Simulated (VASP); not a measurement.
# Se (Im-3m) in VASP: single point with PBEsol

Aim: the single point of Se with PBEsol.

Program: VASP 6.6.1. These are calculated values, not measurements. Logs are shortened: lines on timing, memory, paths and dates and some standing lists are left out, and cuts for length are marked.

### 1 The cell of the first run

Symmetry: Im-3m, No. 229, cubic system. The conventional cell has a = 3.563 Å, b = 3.563 Å, c = 3.563 Å, α = 90.00°, β = 90.00°, γ = 90.00°. Se (site symmetry m-3m) has 14 Se at 3.09 to 3.56 Å within 4.1 Å.

This isn't the form of Se at room conditions, which is trigonal, of chains.

### 2 Single point, PBEsol (strained)

File INCAR:

```
ALGO = Normal
EDIFF = 1E-6
ENCUT = 500
GGA = PS
GGA_COMPAT = F
ISIF = 2
ISMEAR = 0
LASPH = T
LCHARG = T
LELF = T
LREAL = F
LVHAR = T
LWAVE = F
NBANDS = 9
NELM = 120
PREC = Accurate
SIGMA = 0.1
```

File KPOINTS:

```
k-points
0
Gamma
  18 18 18
```

File POSCAR:

```
Se
1.0
   -1.7815858029      1.7815858029      1.7815858029
    1.7815858029     -1.7815858029      1.7815858029
    1.7815858029      1.7815858029     -1.7815858029
Se
1
Direct
    0.0000000000      0.0000000000      0.0000000000
```

Potentials or basis: VASP PAW PBE potentials, release 64 (Se).

Command:

```sh
cat potpaw_PBE.64/Se/POTCAR > POTCAR
mpirun -np 1 vasp_std > vasp.out
```

OUTCAR:

```text
EDIFF = 1E-6
   ENCUT = 500
   GGA = PS
   ISIF = 2
   ISMEAR = 0
   LASPH = T
   LREAL = F
   NELM = 120
   PREC = Accurate

 ion  position               nearest neighbor table
   1  0.000  0.000  0.000-

  LATTYP: Found a body centered cubic cell.
 ALAT       =     3.5631716058

  Lattice vectors:

 A1 = (  -1.7815858029,   1.7815858029,   1.7815858029)
 A2 = (   1.7815858029,  -1.7815858029,   1.7815858029)
 A3 = (   1.7815858029,   1.7815858029,  -1.7815858029)

Analysis of symmetry for initial positions (statically):
=====================================================================
 Subroutine PRICEL returns:
 Original cell was already a primitive cell.

 Routine SETGRP: Setting up the symmetry group for a
 body centered cubic supercell.

 Subroutine GETGRP returns: Found 48 space group operations
 (whereof 48 operations were pure point group operations)
 out of a pool of 48 trial point group operations.

The static configuration has the point symmetry O_h .

Analysis of symmetry for dynamics (positions and initial velocities):
=====================================================================
 Subroutine PRICEL returns:
 Original cell was already a primitive cell.

 Routine SETGRP: Setting up the symmetry group for a
 body centered cubic supercell.

 Subroutine GETGRP returns: Found 48 space group operations
 (whereof 48 operations were pure point group operations)
 out of a pool of 48 trial point group operations.

The dynamic configuration has the point symmetry O_h .

 Subroutine INISYM returns: Found 48 space group operations
 (whereof 48 operations are pure point group operations),
 and found     1 'primitive' translations

----------------------------------------------------------------------------------------

                                     Primitive cell

  volume of cell :      22.6194

  direct lattice vectors                    reciprocal lattice vectors
    -1.781585803  1.781585803  1.781585803     0.000000000  0.280648846  0.280648846
     1.781585803 -1.781585803  1.781585803     0.280648846  0.000000000  0.280648846
     1.781585803  1.781585803 -1.781585803     0.280648846  0.280648846  0.000000000

  length of vectors
     3.085797129  3.085797129  3.085797129     0.396897405  0.396897405  0.396897405

  position of ions in fractional coordinates (direct lattice)
     0.000000000  0.000000000  0.000000000

  ion indices of the primitive-cell ions
   primitive index   ion index
                 1           1

----------------------------------------------------------------------------------------

 KPOINTS: k-points

Automatic generation of k-mesh.
 Grid dimensions read from file:
 generate k-points for:   18   18   18

 Generating k-lattice:

  Cartesian coordinates                     Fractional coordinates (reciprocal lattice)
     0.000000000  0.015591603  0.015591603     0.055555556  0.000000000  0.000000000
     0.015591603  0.000000000  0.015591603     0.000000000  0.055555556  0.000000000
     0.015591603  0.015591603  0.000000000     0.000000000  0.000000000  0.055555556

  Length of vectors
     0.022049856  0.022049856  0.022049856

  Shift w.r.t. Gamma in fractional coordinates (k-lattice)
     0.000000000  0.000000000  0.000000000

 Subroutine IBZKPT returns following result:
 ===========================================

 Found    195 irreducible k-points:

 Following reciprocal coordinates:
            Coordinates               Weight
  0.000000  0.000000  0.000000      1.000000
  0.055556  0.000000  0.000000     12.000000
  0.111111  0.000000  0.000000     12.000000
  0.166667  0.000000  0.000000     12.000000
  0.222222  0.000000  0.000000     12.000000
  0.277778  0.000000  0.000000     12.000000
[... 16 lines left out ...]
  0.333333  0.111111  0.000000     48.000000
  0.388889  0.111111  0.000000     48.000000
 [... further k-points ...]
   k-points           NKPTS =    195   k-points in BZ     NKDIM =    195   number of bands    NBANDS=      9
   number of dos      NEDOS =    301   number of ions     NIONS =      1
   total plane-waves  NPLWV =  13824
   dimension x,y,z NGX =    24 NGY =   24 NGZ =   24
   dimension x,y,z NGXF=    48 NGYF=   48 NGZF=   48
   ions per type =               1
   NGX,Y,Z   is equivalent  to a cutoff of  12.93, 12.93, 12.93 a.u.
   NGXF,Y,Z  is equivalent  to a cutoff of  25.86, 25.86, 25.86 a.u.
 SYSTEM =  unknown system
   PREC   = accura    normal or accurate (medium, high low for compatibility)
   ISTART =      0    job   : 0-new  1-cont  2-samecut
   ICHARG =      2    charge: 1-file 2-atom 10-const
   ISPIN  =      1    spin polarized calculation?
   LNONCOLLINEAR =      F non collinear calculations
   LSORBIT =      F    spin-orbit coupling
   LASPH  =      T    aspherical Exc in radial PAW
   ENCUT  =  500.0 eV  36.75 Ry    6.06 a.u.   5.63  5.63  5.63*2*pi/ulx,y,z
   NELM   =    120;   NELMIN=  2; NELMDL= -5     # of ELM steps
   EDIFF  = 0.1E-05   stopping-criterion for ELM
   LREAL  =      F    real-space projection
   EDIFFG = 0.1E-04   stopping-criterion for IOM
   NSW    =      0    number of steps for IOM
   IBRION =     -1    ionic relax: 0-MD 1-quasi-New 2-CG
   NFREE  =      0    steps in history (QN), initial steepest desc. (CG)
   ISIF   =      2    stress and relaxation
   ISYM   =      2    0-nonsym 1-usesym 2-fastsym
   POTIM  = 0.5000    time-step for ionic-motion
   TEBEG  =    0.0;   TEEND  =   0.0 temperature during run
   PSTRESS=    0.0 pullay stress
   NELECT =       6.0000    total number of electrons
   NUPDOWN=      -1.0000    fix difference up-down
   EMIN   =  10.00;   EMAX   =-10.00  energy-range for DOS
   EFERMI =   0.00;   METHOD = LEGACY
   ISMEAR =     0;   SIGMA  =   0.10  broadening in eV -4-tet -1-fermi 0-gaus
   EFERMI_NEDOS =   21; number of points for ismear=-14 and -15
   IALGO  =     38    algorithm
   IMIX   =      4    mixing-type and parameters
     AMIX     =   0.40;   BMIX     =  1.00
     AMIX_MAG =   1.60;   BMIX_MAG =  1.00
  volume/ion in A,a.u.               =      22.62       152.64
  Fermi-wavevector in a.u.,A,eV,Ry     =   1.051878  1.987760 15.054116  1.106446
  Thomas-Fermi vector in A             =   2.186938
   LORBIT       =      0    0 simple, 1 ext, 2 COOP (PROOUT), +10 PAW based schemes
   GGA     = PS    functional components
   LHFCALC =     F    Hartree Fock is set to
   AEXX    =    0.0000 exact exchange contribution
   IVDW    =     0    specifies the selected vdW correction
   LEPSILON=     F    determine dielectric tensor
   LRPA    =     F    only Hartree local field effects (RPA)
 non-spin polarized calculation
 Gauss-broadening in eV      SIGMA  =   0.10
  energy-cutoff  :      500.00
  volume of cell :       22.62
 maximum number of plane-waves:       603
   NGX = 11   NGY = 11   NGZ = 11

 number of electron       6.0000001 magnetization

 Free energy of the ion-electron system (eV)
  ---------------------------------------------------
  ext. energy  EPLUGINS =         0.00000000
  ---------------------------------------------------
  free energy    TOTEN  =        -3.28390701 eV

  energy without entropy =       -3.28082039  energy(sigma->0) =       -3.28236370

 E-fermi :   4.1867     XC(G=0): -10.2451

 val. band max:        4.1772685178   @ k =   0.4444   0.0000   0.0000
 cond. band min:       4.1897187342   @ k =   0.3889   0.1111   0.1111
 fundamental gap:      0.0124502164
 Fermi energy:         4.1867437972

 k-point     1 :       0.0000    0.0000    0.0000
  band No.  band energies     occupation
      1     -11.1009      2.00000
      2       6.6172      0.00000
      3       6.6172      0.00000
      4       6.6172      0.00000
      5      13.8300      0.00000
      6      16.2927      0.00000
      7      16.2927      0.00000
      8      16.2927      0.00000
      9      19.0817      0.00000

 k-point     2 :       0.0556    0.0000    0.0000
  band No.  band energies     occupation
      1     -11.0443      2.00000
      2       6.2429      0.00000
      3       6.5064      0.00000
      4       6.5985      0.00000
      5      14.1114      0.00000
      6      16.0332      0.00000
      7      16.1835      0.00000
      8      16.5358      0.00000
      9      18.4432      0.00000

 k-point     3 :       0.1111    0.0000    0.0000
  band No.  band energies     occupation
      1     -10.8763      2.00000
      2       5.2982      0.00000
      3       6.2089      0.00000
      4       6.5442      0.00000
      5      14.4382      0.00000
      6      15.4392      0.00000
      7      16.0696      0.00000
      8      17.2293      0.00000
      9      18.0958      0.00000

 k-point     4 :       0.1667    0.0000    0.0000
  band No.  band energies     occupation
      1     -10.6018      2.00000
      2       4.0707      1.89910
      3       5.8025      0.00000
      4       6.4595      0.00000
      5      13.8875      0.00000
      6      14.7604      0.00000
      7      16.6974      0.00000
      8      18.2944      0.00000
      9      18.3193      0.00000
[... 205 lines left out ...]
 k-point    22 :       0.2778    0.1111    0.0000
  band No.  band energies     occupation
      1      -9.1560      2.00000
      2       0.3017      2.00000
      3       3.9521      1.99910
      4       5.6765      0.00000
      5      12.3809      0.00000
      6      13.7979      0.00000
      7      17.4815      0.00000
      8      20.2386      0.00000
      9      21.3408      0.00000

 k-point    23 :       0.3333    0.1111    0.0000
  band No.  band energies     occupation
      1      -8.6902      2.00000
      2      -0.6200      2.00000
      3       3.6126      2.00000
      4       5.5608      0.00000
      5      11.9944      0.00000
      6      13.6233      0.00000
      7      18.0403      0.00000
      8      21.0300      0.00000
      9      22.0246      0.00000

 k-point    24 :       0.3889    0.1111    0.0000
  band No.  band energies     occupation
      1      -8.3321      2.00000
      2      -1.2630      2.00000
      3       3.4068      2.00000
      4       5.4860      0.00000
      5      11.7606      0.00000
      6      13.5136      0.00000
      7      18.7567      0.00000
      8      20.5912      0.00000
      9      22.8317      0.00000

 [... further k-points ...]

------------------------ aborting loop because EDIFF is reached ----------------------------------------

  FORCE on cell =-STRESS in cart. coord.  units (eV):
  Direction    XX          YY          ZZ          XY          YZ          ZX
  --------------------------------------------------------------------------------------
  -------------------------------------------------------------------------------------
  Total       -1.3534538     -1.3534538     -1.3534538      0.0000000      0.0000000      0.0000000
  in kB      -95.8680321    -95.8680321    -95.8680321      0.0000000      0.0000000      0.0000000
  external PRESSURE =     -95.8680321 kB  Pullay stress =       0.0000000 kB

 VOLUME and BASIS-vectors are now :
 -----------------------------------------------------------------------------
  energy-cutoff  :      500.00
  volume of cell :       22.62
      direct lattice vectors                 reciprocal lattice vectors
    -1.781585803  1.781585803  1.781585803     0.000000000  0.280648846  0.280648846
     1.781585803 -1.781585803  1.781585803     0.280648846  0.000000000  0.280648846
     1.781585803  1.781585803 -1.781585803     0.280648846  0.280648846  0.000000000

 POSITION                                       TOTAL-FORCE (eV/Angst)
 -----------------------------------------------------------------------------------
      0.00000      0.00000      0.00000        -0.000000     -0.000000      0.000000
 -----------------------------------------------------------------------------------
    total drift:                                0.000000      0.000000      0.000000

  FREE ENERGIE OF THE ION-ELECTRON SYSTEM (eV)
  ---------------------------------------------------
  free  energy   TOTEN  =        -3.2839070103 eV

  energy  without entropy=       -3.2808203882  energy(sigma->0) =       -3.28236370
```

Run time: 15 s. Hardware: 1 thread of Intel Xeon 8481C, shared host; peak memory 0.16 GiB.

What came out:

| Quantity | Value |
| --- | --- |
| Free energy | -3.2839 eV |
| Pressure | -9.6 GPa |
| Band gap on the k mesh | zero (bands 3 and 4 overlap by 5.31 eV) |

Caveat: the cell differs from its parent crystal (strained); the cell stands under tension; the PAW data sets were made with another functional, which shifts forces and pressure a little.
